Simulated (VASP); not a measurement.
Here is a VASP 6.6.1 calculation.

The input INCAR:

```
SYSTEM = Cr
PREC = Accurate ; ENCUT = 520
EDIFF = 1E-7 ; ISMEAR = 0
SIGMA = 0.15 ; LREAL = .FALSE.
LASPH = .TRUE. ; NELM = 80
ALGO = Fast ; ISIF = 2
LWAVE = .FALSE. ; LCHARG = .FALSE.
GGA = PE ; NBANDS = 12
```

Contents of KPOINTS:

```
regular mesh
0
G
  26 26 26
  0 0 0
```

File POSCAR:

```
Cr
1.0
   -1.5222193075      1.5222193075      1.2938864114
    1.5222193075     -1.5222193075      1.2938864114
    1.5222193075      1.5222193075     -1.2938864114
Cr
1
Direct
    0.0000000000      0.0000000000      0.0000000000
```

Potentials or basis: VASP PAW PBE potentials, release 64 (Cr_pv).

The run is started by

```sh
$ cat potpaw_PBE.64/Cr_pv/POTCAR > POTCAR
$ mpirun -np 1 vasp_std > vasp.out
```

Q: Predict the pressure.

A: -5.5 GPa.

Q: What does it give for the band gap on the k mesh?

A: Zero (band 6 reaches 12.77 eV, above the bottom of band 7 at 9.51 eV).

Stress tensor (GPa, compression positive):
```
-18.52   0.00   0.00
  0.00 -18.52   0.00
  0.00   0.00  20.45
```

Caveat: the run has no spin polarisation. Spin polarisation is off, so any magnetic state and its effect on volume and gap are missing.

The PBE single point behind this needed 3.7 min (wall time) on one MPI rank of AMD EPYC 7R43 (Zen 3). The host was shared, so the time is rough.
